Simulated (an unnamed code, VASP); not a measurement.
## One calculation of GeSe, two programs

INCAR

```
SYSTEM = GeSe
PREC     = Accurate       ! precision mode
ENCUT    = 410            ! plane-wave cutoff, eV
EDIFF    = 1E-6           ! SCF threshold, eV
ISMEAR   = 0              ! smearing method
SIGMA    = 0.05           ! smearing width, eV
LREAL    = .FALSE.        ! projectors in reciprocal space
LASPH    = .TRUE.         ! aspherical terms in the spheres
NELM     = 120            ! most SCF steps
ALGO     = Normal         ! electronic algorithm
ISIF     = 2              ! what is computed and relaxed
LWAVE    = .FALSE.        ! write WAVECAR
LCHARG   = .TRUE.         ! write CHGCAR
LDIPOL   = .TRUE.       
IDIPOL   = 3            
DIPOL    = 0.5 0.5 0.382
GGA      = PE             ! functional
IVDW     = 12             ! dispersion correction
LELF     = .TRUE.         ! ELF
LVHAR    = .TRUE.       
LVACPOTAV= .TRUE.       
NBANDS   = 50             ! bands
GGA_COMPAT= .FALSE.      
NELMDL   = -8
```

File KPOINTS:

```
regular mesh
0
G
  7 6 1
  0 0 0
```

The input POSCAR:

```
GeSe
1.0
    3.9628573026      0.0000000000      0.0000000000
    0.0000000000      4.2334888203      0.0000000000
    0.0000000000      0.0000000000     22.7020382474
Ge Se
4 4
Direct
    0.7500000000      0.5989648969      0.2021365096
    0.2500000000      0.0989648969      0.3088757175
    1.4166666667      1.4322982303      0.4559031124
    0.9166666667      0.9322982303      0.5626423203
    0.2500000000      0.0174857355      0.1982200872
    0.7500000000      0.5174857355      0.3127921399
    0.9166666667      0.8508190688      0.4519866900
    1.4166666667      1.3508190688      0.5665587428
```

Input for the unnamed code:

```yaml
crystal:
  lattice:
    - [3.9628573026, 0.0, 0.0]
    - [0.0, 4.2334888203, 0.0]
    - [0.0, 0.0, 22.7020382474]
  atoms:
    - { symbol: Ge, position: [0.75, 0.5989648969, 0.2021365096] }
    - { symbol: Se, position: [0.25, 0.0174857355, 0.1982200872] }
    - { symbol: Se, position: [0.75, 0.5174857355, 0.3127921399] }
    - { symbol: Ge, position: [0.25, 0.0989648969, 0.3088757175] }
    - { symbol: Ge, position: [1.4166666667, 1.4322982303, 0.4559031124] }
    - { symbol: Se, position: [0.9166666667, 0.8508190688, 0.45198669] }
    - { symbol: Se, position: [1.4166666667, 1.3508190688, 0.5665587428] }
    - { symbol: Ge, position: [0.9166666667, 0.9322982303, 0.5626423203] }
basis:
  ecutwfc: 420
kpoints:
  mp_grid: { grid: [7, 6, 1] }
hamiltonian:
  xc: pbe
  pseudopotentials: { kind: paw, paw: { folder: soft_1 } }
  dispersion: d3bj
scf:
  occupations: { method: gaussian, width: 0.05 }
output:
  forces: true
  eigenvalues: true
efield:
  axis: 3
  dipole_correction: true
  ramp_width: 0.04
```

Alike in both runs: task single point; functional PBE; dispersion D3(BJ); k mesh 7 × 6 × 1; occupations gaussian, width 0.05 eV; no spin polarisation.

```csv
,VASP,unnamed code
version,VASP 6.6.1,unnamed code
potentials or method,"VASP PAW PBE potentials, release 64 (Ge_d, Se)","scalar-relativistic, plane waves, PAW"
plane-wave cutoff (eV),410,420
valence electrons in the cell,80,120
```

```csv
,VASP,unnamed code,unnamed code less VASP
gap on the k mesh at the Fermi level (eV),1.17,1.17,+0.002
least direct gap on the mesh (eV),1.40,1.41,+0.005
rms of the force components (eV/Å),0.063,0.059,-0.0045
```

VASP's potentials hold 80 valence electrons a cell and the unnamed code's 120, so a difference there can come from the potentials and not from the codes. The unnamed code's warnings: dispersion switch in reach.

Run times:

- unnamed code: 78 s of wall time on 2 threads of an Arm Neoverse N1, started by `dft run input.yaml --threads 2 --pin off --max-ram 6144MiB --backend cpu --events-out ev --progress --plain --runs-dir out`.

Each time is that of a single run on a shared host, so it is rough. A run may also have computed things that aren't shown. The unnamed code was a development build. These times show the scale of the cost.
